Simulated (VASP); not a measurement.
# HfZrSe3: relaxation of cell and atoms with PBE

HfZrSe3:

```
Zr Hf Se
1.0
     3.70000    0.00000    0.00000
    -1.85000    3.20429    0.00000
     0.00000    0.00000    9.74000
Zr Hf Se
1 1 3
Cartesian
  0.0000 2.1362 4.6752
  0.0000 0.0000 1.5097
  0.0000 2.1362 0.0000
  1.8500 1.0681 3.0194
  1.8500 1.0681 6.3310
```

```
Program                : VASP 6.6.1
Task                   : relaxation of cell and atoms
Functional             : PBE
Potentials or basis    : VASP PAW PBE potentials, release 64 (Zr_sv, Hf_pv, Se)
Cutoff                 : 500 eV
k mesh                 : 4 × 4 × 2
Occupations            : gaussian, width 0.15 eV
Spin                   : no spin polarisation
Dipole correction      : no
Further INCAR settings : ALGO = Normal; EDIFF = 1e-07; IBRION = 2; EDIFFG = -0.08; NSW = 36; ISIF = 3
```

| Property | Result |
| --- | --- |
| Relaxed volume | 24.48 Å³/atom |
| Relaxed cell | a = 3.761 Å, b = 3.761 Å, c = 9.995 Å, α = 90.00°, β = 90.00°, γ = 120.00° |
| Space group after relaxing (to 0.1 Å) | P3m1 (No. 156) |
| Energy gained by relaxing | 32.5 meV/atom |
| Ionic steps | 6 |
| Pressure after relaxing | 0.0 GPa |
| Largest force after relaxing | 0.023 eV/Å |
| Band gap on the k mesh | 0.02 eV (least direct gap 0.03 eV) |

Forces on the atoms (eV/Å):
```
Zr   0.000  0.000  0.020
Hf   0.000  0.000 -0.023
Se   0.000  0.000  0.003
Se   0.000  0.000 -0.017
Se   0.000  0.000  0.018
```

Stress tensor (GPa, compression positive):
```
-0.24  0.00  0.00
 0.00 -0.24  0.00
 0.00  0.00  0.42
```

Step by step:
```
step  energy change (eV)  largest force (eV/Å)  pressure (GPa)  volume (Å³)
   1              0.0000                1.0251            5.64       115.48
   2             -0.0011                0.9880           -5.12       129.60
   3             -0.1330                0.5534           -0.39       122.25
   4             -0.1556                0.1765           -0.14       122.36
   5             -0.1583                0.0460            0.00       122.42
   6             -0.1623                0.0232           -0.02       122.42
```

Final structure:
```cif
data_structure
_symmetry_space_group_name_H-M 'P 1'
_symmetry_Int_Tables_number 1
_cell_length_a 3.7608
_cell_length_b 3.7608
_cell_length_c 9.9947
_cell_angle_alpha 90.000
_cell_angle_beta 90.000
_cell_angle_gamma 120.000
_cell_volume 122.42
loop_
_atom_site_label
_atom_site_type_symbol
_atom_site_fract_x
_atom_site_fract_y
_atom_site_fract_z
_atom_site_occupancy
Zr1 Zr 0.33333 0.66667 0.48522 1
Hf1 Hf 0.00000 0.00000 0.15277 1
Se1 Se 0.33333 0.66667 0.99645 1
Se2 Se 0.66667 0.33333 0.31454 1
Se3 Se 0.66667 0.33333 0.64601 1
```

Levels at points of the mesh, in eV from the valence-band top:
```
           k point  band 18  band 19  band 20  band 21  band 22  band 23
(0.00, 0.00, 0.00)    -2.07    -1.77    -0.26     0.02     0.02     0.84
(0.50, 0.00, 0.00)    -2.75    -2.36    -1.22     0.03     1.75     1.88
(0.00, 0.00, 0.50)    -2.04    -2.04     0.00     0.03     0.03     0.81
(0.50, 0.00, 0.50)    -2.39    -2.30    -1.34     0.02     1.73     1.85
```

It took 4.7 min on 1 thread of Intel Xeon 8481C (shared host), peak memory 0.24 GiB.

Caveat: the k points lie up to 0.48 Å⁻¹ apart in the final cell; the smearing spreads over this small gap; spin-orbit coupling is left out, which moves the levels of the heavy elements; this functional lacks dispersion, which binds layers or chains, so the pressure and a relaxed spacing across them are unreliable. A k mesh can miss the band edges.
